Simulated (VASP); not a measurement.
# Mn2Sn (P4/mmm) in VASP: single point with PBE

Aim: the single point of Mn2Sn with PBE.

Everything below comes from runs of VASP 6.6.1. Logs are shortened: lines on timing, memory, paths and dates and some standing lists are left out, and cuts for length are marked.

### 1 The cell of the first run

The structure is tetragonal, space group P4/mmm (No. 123). The conventional cell has a = 3.638 Å, b = 3.638 Å, c = 5.017 Å, α = 90.00°, β = 90.00°, γ = 90.00°. Mn (site symmetry 4/mmm) has 2 Mn at 2.51 Å and 4 Sn at 2.57 Å within 3.3 Å. Mn (site symmetry 4/mmm) has 2 Mn at 2.51 Å within 3.3 Å. Sn (site symmetry 4/mmm) has 4 Mn at 2.57 Å within 3.4 Å.

The cell was generated, and may not be a known phase.

### 2 Single point, PBE, collinear spin, ferromagnetic start

INCAR

```
SYSTEM = Mn2Sn
PREC = Accurate
ENCUT = 520
EDIFF = 1E-7
ISMEAR = 0
SIGMA = 0.1
LREAL = .FALSE.
LASPH = .TRUE.
NELM = 150
ALGO = Fast
ISIF = 2
LWAVE = .FALSE.
LCHARG = .TRUE.
ISPIN = 2
MAGMOM = 4 4 0
LORBIT = 11
LMAXMIX = 4
GGA = PE
LELF = .TRUE.
LVHAR = .TRUE.
NBANDS = 31
```

KPOINTS

```
Automatic mesh
0
G
  4 4 4
  0 0 0
```

POSCAR

```
Mn2Sn
1.0
    2.5726630387     -2.5726150693      0.0000000000
    2.5726630387      2.5726150693      0.0000000000
    0.0000000000      0.0000000000      5.0168607218
Mn Sn
2 1
Direct
    0.0000000000      0.0000000000      0.0000000000
    0.0000000000      0.0000000000      0.5000000000
    0.5000000000      0.5000000000      0.0000000000
```

Potentials or basis: VASP PAW PBE potentials, release 64 (Mn_pv, Sn_d).

Started as:

```bash
> cat potpaw_PBE.64/Mn_pv/POTCAR potpaw_PBE.64/Sn_d/POTCAR > POTCAR
> mpirun -np 1 vasp_std > vasp.out
```

OUTCAR:

```text
SYSTEM = Mn2Sn
   PREC = Accurate
   ENCUT = 520
   EDIFF = 1E-7
   ISMEAR = 0
   LREAL = .FALSE.
   LASPH = .TRUE.
   NELM = 150
   ISIF = 2
   ISPIN = 2
   LORBIT = 11
   GGA = PE

 ion  position               nearest neighbor table
   1  0.000  0.000  0.000-   2 2.51   2 2.51   3 2.57   3 2.57   3 2.57   3 2.57
   2  0.000  0.000  0.500-   1 2.51   1 2.51
   3  0.500  0.500  0.000-   1 2.57   1 2.57   1 2.57   1 2.57

  LATTYP: Found a base centered orthorhombic cell.
 ALAT       =     5.1452301386
 B/A-ratio  =     1.0000186462
 C/A-ratio  =     0.9750507920

  Lattice vectors:

 A1 = (  -2.5726630387,  -2.5726150693,   0.0000000000)
 A2 = (   2.5726630387,  -2.5726150693,   0.0000000000)
 A3 = (   0.0000000000,   0.0000000000,   5.0168607218)

Analysis of symmetry for initial positions (statically):
=====================================================================
 Subroutine PRICEL returns:
 Original cell was already a primitive cell.

 Routine SETGRP: Setting up the symmetry group for a
 base centered orthorhombic supercell.

 Subroutine GETGRP returns: Found  8 space group operations
 (whereof  8 operations were pure point group operations)
 out of a pool of  8 trial point group operations.

The static configuration has the point symmetry D_2h.

Analysis of symmetry for dynamics (positions and initial velocities):
=====================================================================
 Subroutine PRICEL returns:
 Original cell was already a primitive cell.

 Routine SETGRP: Setting up the symmetry group for a
 base centered orthorhombic supercell.

 Subroutine GETGRP returns: Found  8 space group operations
 (whereof  8 operations were pure point group operations)
 out of a pool of  8 trial point group operations.

The dynamic configuration has the point symmetry D_2h.

Analysis of structural, dynamic, and magnetic symmetry:
=====================================================================
 Subroutine PRICEL returns:
 Original cell was already a primitive cell.

 Routine SETGRP: Setting up the symmetry group for a
 base centered orthorhombic supercell.

 Subroutine GETGRP returns: Found  8 space group operations
 (whereof  8 operations were pure point group operations)
 out of a pool of  8 trial point group operations.

The overall configuration has the point symmetry D_2h.

 Subroutine INISYM returns: Found  8 space group operations
 (whereof  8 operations are pure point group operations),
 and found     1 'primitive' translations

----------------------------------------------------------------------------------------

                                     Primitive cell

  volume of cell :      66.4079

  direct lattice vectors                    reciprocal lattice vectors
     2.572663039 -2.572615069  0.000000000     0.194351142 -0.194354766  0.000000000
     2.572663039  2.572615069  0.000000000     0.194351142  0.194354766  0.000000000
     0.000000000  0.000000000  5.016860722     0.000000000  0.000000000  0.199327838

  length of vectors
     3.638261041  3.638261041  5.016860722     0.274856584  0.274856584  0.199327838

  position of ions in fractional coordinates (direct lattice)
     0.000000000  0.000000000  0.000000000
     0.000000000  0.000000000  0.500000000
     0.500000000  0.500000000  0.000000000

  ion indices of the primitive-cell ions
   primitive index   ion index
                 1           1
                 2           2
                 3           3

----------------------------------------------------------------------------------------

 KPOINTS: Automatic mesh

Automatic generation of k-mesh.
 Grid dimensions read from file:
 generate k-points for:    4    4    4

 Generating k-lattice:

  Cartesian coordinates                     Fractional coordinates (reciprocal lattice)
     0.048587786 -0.048588692  0.000000000     0.250000000  0.000000000  0.000000000
     0.048587786  0.048588692  0.000000000     0.000000000  0.250000000  0.000000000
     0.000000000  0.000000000  0.049831959     0.000000000  0.000000000  0.250000000

  Length of vectors
     0.068714146  0.068714146  0.049831959

  Shift w.r.t. Gamma in fractional coordinates (k-lattice)
     0.000000000  0.000000000  0.000000000

 Subroutine IBZKPT returns following result:
 ===========================================

 Found     21 irreducible k-points:

 Following reciprocal coordinates:
            Coordinates               Weight
  0.000000  0.000000  0.000000      1.000000
  0.250000  0.000000  0.000000      4.000000
  0.500000  0.000000  0.000000      2.000000
  0.250000  0.250000  0.000000      2.000000
  0.500000  0.250000  0.000000      4.000000
 -0.250000  0.250000  0.000000      2.000000
[... 13 lines left out ...]
 -0.250000  0.250000  0.500000      2.000000
  0.500000  0.500000  0.500000      1.000000
   k-points           NKPTS =     21   k-points in BZ     NKDIM =     21   number of bands    NBANDS=     31
   number of dos      NEDOS =    301   number of ions     NIONS =      3
   total plane-waves  NPLWV =  31360
   dimension x,y,z NGX =    28 NGY =   28 NGZ =   40
   dimension x,y,z NGXF=    56 NGYF=   56 NGZF=   80
   ions per type =               2   1
   NGX,Y,Z   is equivalent  to a cutoff of  12.79, 12.79, 13.25 a.u.
   NGXF,Y,Z  is equivalent  to a cutoff of  25.59, 25.59, 26.51 a.u.
 SYSTEM =  Mn2Sn
   PREC   = accura    normal or accurate (medium, high low for compatibility)
   ISTART =      0    job   : 0-new  1-cont  2-samecut
   ICHARG =      2    charge: 1-file 2-atom 10-const
   ISPIN  =      2    spin polarized calculation?
   LNONCOLLINEAR =      F non collinear calculations
   LSORBIT =      F    spin-orbit coupling
   LASPH  =      T    aspherical Exc in radial PAW
   ENCUT  =  520.0 eV  38.22 Ry    6.18 a.u.   6.76  6.76  9.33*2*pi/ulx,y,z
   NELM   =    150;   NELMIN=  2; NELMDL= -5     # of ELM steps
   EDIFF  = 0.1E-06   stopping-criterion for ELM
   LREAL  =      F    real-space projection
   EDIFFG = 0.1E-05   stopping-criterion for IOM
   NSW    =      0    number of steps for IOM
   IBRION =     -1    ionic relax: 0-MD 1-quasi-New 2-CG
   NFREE  =      0    steps in history (QN), initial steepest desc. (CG)
   ISIF   =      2    stress and relaxation
   ISYM   =      2    0-nonsym 1-usesym 2-fastsym
   POTIM  = 0.5000    time-step for ionic-motion
   TEBEG  =    0.0;   TEEND  =   0.0 temperature during run
   PSTRESS=    0.0 pullay stress
   NELECT =      40.0000    total number of electrons
   NUPDOWN=      -1.0000    fix difference up-down
   EMIN   =  10.00;   EMAX   =-10.00  energy-range for DOS
   EFERMI =   0.00;   METHOD = LEGACY
   ISMEAR =     0;   SIGMA  =   0.10  broadening in eV -4-tet -1-fermi 0-gaus
   EFERMI_NEDOS =   21; number of points for ismear=-14 and -15
   IALGO  =     68    algorithm
   IMIX   =      4    mixing-type and parameters
     AMIX     =   0.40;   BMIX     =  1.00
     AMIX_MAG =   1.60;   BMIX_MAG =  1.00
  volume/ion in A,a.u.               =      22.14       149.38
  Fermi-wavevector in a.u.,A,eV,Ry     =   1.382574  2.612685 26.007667  1.911510
  Thomas-Fermi vector in A             =   2.507252
   LORBIT       =     11    0 simple, 1 ext, 2 COOP (PROOUT), +10 PAW based schemes
   GGA     = PE    functional components
   LHFCALC =     F    Hartree Fock is set to
   AEXX    =    0.0000 exact exchange contribution
   IVDW    =     0    specifies the selected vdW correction
   LEPSILON=     F    determine dielectric tensor
   LRPA    =     F    only Hartree local field effects (RPA)
 spin polarized calculation
 RMM-DIIS sequential band-by-band and
 Gauss-broadening in eV      SIGMA  =   0.10
  energy-cutoff  :      520.00
  volume of cell :       66.41
 maximum number of plane-waves:      1820
   NGX = 13   NGY = 13   NGZ = 19

 number of electron      39.9999981 magnetization       6.8252925

 Free energy of the ion-electron system (eV)
  ---------------------------------------------------
  ext. energy  EPLUGINS =         0.00000000
  ---------------------------------------------------
  free energy    TOTEN  =       -19.25750239 eV

  energy without entropy =      -19.24016846  energy(sigma->0) =      -19.24883542

 E-fermi :   6.1318     XC(G=0): -10.2935

 val. band max:        6.1244327639   @ k =   0.2500   0.0000   0.0000
 cond. band min:       6.1380978638   @ k =  -0.2500   0.2500   0.5000
 fundamental gap:      0.0136650999
 Fermi energy:         6.1318094531

 spin component 1

 k-point     1 :       0.0000    0.0000    0.0000
  band No.  band energies     occupation
      1     -44.1503      1.00000
      2     -44.1503      1.00000
      3     -43.8949      1.00000
      4     -42.7436      1.00000
      5     -42.7436      1.00000
      6     -42.5171      1.00000
[... 23 lines left out ...]
     30      15.0044      0.00000
     31      15.0044      0.00000

 k-point     2 :       0.2500    0.0000    0.0000
  band No.  band energies     occupation
      1     -44.1524      1.00000
      2     -44.1502      1.00000
      3     -43.8947      1.00000
      4     -42.7471      1.00000
      5     -42.7440      1.00000
      6     -42.5170      1.00000
[... 23 lines left out ...]
     30      15.3049      0.00000
     31      16.7850      0.00000

 k-point     3 :       0.5000    0.0000    0.0000
  band No.  band energies     occupation
      1     -44.1545      1.00000
      2     -44.1500      1.00000
      3     -43.8945      1.00000
      4     -42.7506      1.00000
      5     -42.7444      1.00000
      6     -42.5168      1.00000
[... 601 lines left out ...]
     30      15.6137      0.00000
     31      15.8310      0.00000

 k-point    21 :       0.5000    0.5000    0.5000
  band No.  band energies     occupation
      1     -44.1540      1.00000
      2     -44.1540      1.00000
      3     -43.8741      1.00000
      4     -42.7492      1.00000
      5     -42.7492      1.00000
      6     -42.5391      1.00000
[... 23 lines left out ...]
     30      17.0186      0.00000
     31      18.6769      0.00000
 Fermi energy:         6.1318094531

 spin component 2

 k-point     1 :       0.0000    0.0000    0.0000
  band No.  band energies     occupation
      1     -40.1929      1.00000
      2     -40.1929      1.00000
      3     -40.0689      1.00000
      4     -39.7603      1.00000
      5     -39.7603      1.00000
      6     -39.6104      1.00000
[... 23 lines left out ...]
     30      16.1797      0.00000
     31      16.2067      0.00000

 k-point     2 :       0.2500    0.0000    0.0000
  band No.  band energies     occupation
      1     -40.1972      1.00000
      2     -40.1935      1.00000
      3     -40.0686      1.00000
      4     -39.7629      1.00000
      5     -39.7601      1.00000
      6     -39.6103      1.00000
[... 23 lines left out ...]
     30      16.3636      0.00000
     31      16.9028      0.00000

 k-point     3 :       0.5000    0.0000    0.0000
  band No.  band energies     occupation
      1     -40.2015      1.00000
      2     -40.1940      1.00000
      3     -40.0682      1.00000
      4     -39.7655      1.00000
      5     -39.7599      1.00000
      6     -39.6101      1.00000
[... 601 lines left out ...]
     30      16.1770      0.00000
     31      16.5680      0.00000

 k-point    21 :       0.5000    0.5000    0.5000
  band No.  band energies     occupation
      1     -40.1984      1.00000
      2     -40.1984      1.00000
      3     -39.9674      1.00000
      4     -39.7661      1.00000
      5     -39.7661      1.00000
      6     -39.7134      1.00000
[... 23 lines left out ...]
     30      17.2928      0.00000
     31      19.1183      0.00000

------------------------ aborting loop because EDIFF is reached ----------------------------------------

  FORCE on cell =-STRESS in cart. coord.  units (eV):
  Direction    XX          YY          ZZ          XY          YZ          ZX
  --------------------------------------------------------------------------------------
  -------------------------------------------------------------------------------------
  Total        0.0041906      0.0054804     -0.0940700      0.0000000      0.0000000      0.0000000
  in kB        0.1011039      0.1322208     -2.2695608      0.0000000      0.0000000      0.0000000
  external PRESSURE =      -0.6787454 kB  Pullay stress =       0.0000000 kB

 VOLUME and BASIS-vectors are now :
 -----------------------------------------------------------------------------
  energy-cutoff  :      520.00
  volume of cell :       66.41
      direct lattice vectors                 reciprocal lattice vectors
     2.572663039 -2.572615069  0.000000000     0.194351142 -0.194354766  0.000000000
     2.572663039  2.572615069  0.000000000     0.194351142  0.194354766  0.000000000
     0.000000000  0.000000000  5.016860722     0.000000000  0.000000000  0.199327838

 POSITION                                       TOTAL-FORCE (eV/Angst)
 -----------------------------------------------------------------------------------
      0.00000      0.00000      0.00000         0.000000     -0.000000      0.000000
      0.00000      0.00000      2.50843         0.000000     -0.000000      0.000000
      2.57266      0.00000      0.00000        -0.000000      0.000000      0.000000
 -----------------------------------------------------------------------------------
    total drift:                                0.000000      0.000000     -0.000000

  FREE ENERGIE OF THE ION-ELECTRON SYSTEM (eV)
  ---------------------------------------------------
  free  energy   TOTEN  =       -19.2575023914 eV

  energy  without entropy=      -19.2401684571  energy(sigma->0) =      -19.24883542

 total charge

# of ion       s       p       d       tot
------------------------------------------
    1        0.325   6.227   5.232  11.784
    2        0.322   6.105   4.943  11.369
    3        1.187   1.201   9.999  12.387
--------------------------------------------------
tot          1.833  13.533  20.174  35.540

 magnetization (x)

# of ion       s       p       d       tot
------------------------------------------
    1        0.028   0.030   2.411   2.469
    2        0.065   0.032   4.013   4.110
    3       -0.009  -0.129   0.005  -0.134
--------------------------------------------------
tot          0.084  -0.068   6.429   6.445
```

Wall time 2.2 min (1 thread of Intel Xeon 8259CL, shared host); peak memory 0.24 GiB.

What came out:

```yaml
Free_energy: -19.2575 eV
Pressure: -0.1 GPa
Net_moment: 6.83 μB per cell
Site_moments: Mn +2.47, +4.11; Sn -0.13 μB
Valence_electrons_inside_the_program's_atomic_spheres: Mn 11.78, 11.37; Sn 12.39
```

Caveat: the k points lie up to 0.43 Å⁻¹ apart; spin-orbit coupling is left out, which moves the levels of the heavy elements.
